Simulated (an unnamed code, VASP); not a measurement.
**CuB5: VASP beside the unnamed code**

INCAR

```
SYSTEM = CuB5
PREC     = Accurate       ! precision mode
ENCUT    = 600            ! plane-wave cutoff, eV
EDIFF    = 1E-7           ! SCF threshold, eV
ISMEAR   = 0              ! smearing method
SIGMA    = 0.1            ! smearing width, eV
LREAL    = .FALSE.        ! projectors in reciprocal space
LASPH    = .TRUE.         ! aspherical terms in the spheres
NELM     = 60             ! most SCF steps
ALGO     = Normal         ! electronic algorithm
ISIF     = 3              ! what is computed and relaxed
LWAVE    = .FALSE.        ! write WAVECAR
LCHARG   = .FALSE.        ! write CHGCAR
GGA      = PE             ! functional
IBRION   = 2              ! ionic algorithm
NSW      = 90             ! ionic steps
EDIFFG   = -0.04          ! ionic threshold
```

File KPOINTS:

```
regular mesh
0
G
  6 6 4
  0 0 0
```

Contents of POSCAR:

```
CuB5
1.0
    3.6540687700      0.0000000000      0.0000000000
   -1.8270343900      3.1645163800      0.0000000000
    0.0000000000      0.0000000000      3.8702072200
Cu B
1 5
Direct
    0.0000000000      0.0000000000      0.5000000000
    0.5000000000      0.0000000000      0.5000000000
    0.0000000000      0.5000000000      0.5000000000
    0.5000000000      0.5000000000      0.5000000000
    0.3333333300      0.6666666700      0.0000000000
    0.6666666700      0.3333333300      0.0000000000
```

Input for the unnamed code:

```yaml
crystal:
  lattice:
    - [3.65406877, 0.0, 0.0]
    - [-1.82703439, 3.16451638, 0.0]
    - [0.0, 0.0, 3.87020722]
  atoms:
    - { symbol: Cu, position: [0.0, 0.0, 0.5] }
    - { symbol: B, position: [0.5, 0.0, 0.5] }
    - { symbol: B, position: [0.0, 0.5, 0.5] }
    - { symbol: B, position: [0.5, 0.5, 0.5] }
    - { symbol: B, position: [0.33333333, 0.66666667, 0.0] }
    - { symbol: B, position: [0.66666667, 0.33333333, 0.0] }
basis:
  ecutwfc: 420
kpoints:
  mp_grid: { grid: [6, 6, 4] }
hamiltonian:
  xc: pbe
scf:
  occupations: { method: gaussian, width: 0.1 }
  lower_state_search: "off"
output:
  forces: true
  stress: true
  eigenvalues: true
relax:
  adjacent_minimum: "off"
  f_tol: 0.04
  max_steps: 70
  cell: { stress_tol: 0.4 }
```

Alike in both runs: task relaxation of cell and atoms; functional PBE; k mesh 6 × 6 × 4; occupations gaussian, width 0.1 eV; no spin polarisation.

```csv
,VASP,unnamed code
version,VASP 6.6.1,unnamed code
potentials or method,"VASP PAW PBE potentials, release 64 (Cu, B), cutoff 600 eV","scalar-relativistic, plane waves, PAW"
valence electrons in the cell,26,34
```

```csv
,VASP,unnamed code,unnamed code less VASP
"gap on the k mesh at the Fermi level, each at its own relaxed structure (eV)",none,none,-
relaxed volume (Å³/atom),8.65,8.68,+0.030
relaxed cell length with the largest relative difference (Å),4.210,4.218,+0.0079
```

A gap of «none» marks a metal or a gap that the smearing closes. VASP's potentials hold 26 valence electrons a cell and the unnamed code's 34, so a difference there can come from the potentials and not from the codes.

The k mesh is coarse, so the values compare programs but aren't converged. Noted on VASP's run: the volume moved by over 15 %.

Run times:

|  | VASP | unnamed code |
| --- | --- | --- |
| wall time | not given | 11 s |
| run on | 1 core | 1 thread |
| processor | Intel Xeon 6975P-C (Granite Rapids) | Arm Neoverse V2 |
| launch command | `mpirun -np 1 vasp_std > vasp.out` | `dft run input.yaml --threads 1 --pin off --max-ram 2560MiB --backend cpu --events-out ev --progress --plain --runs-dir out` |

Each run was timed once on a shared host, so it is rough. The unnamed code's time covers its whole relaxation, of 7 steps. The unnamed code was a development build.
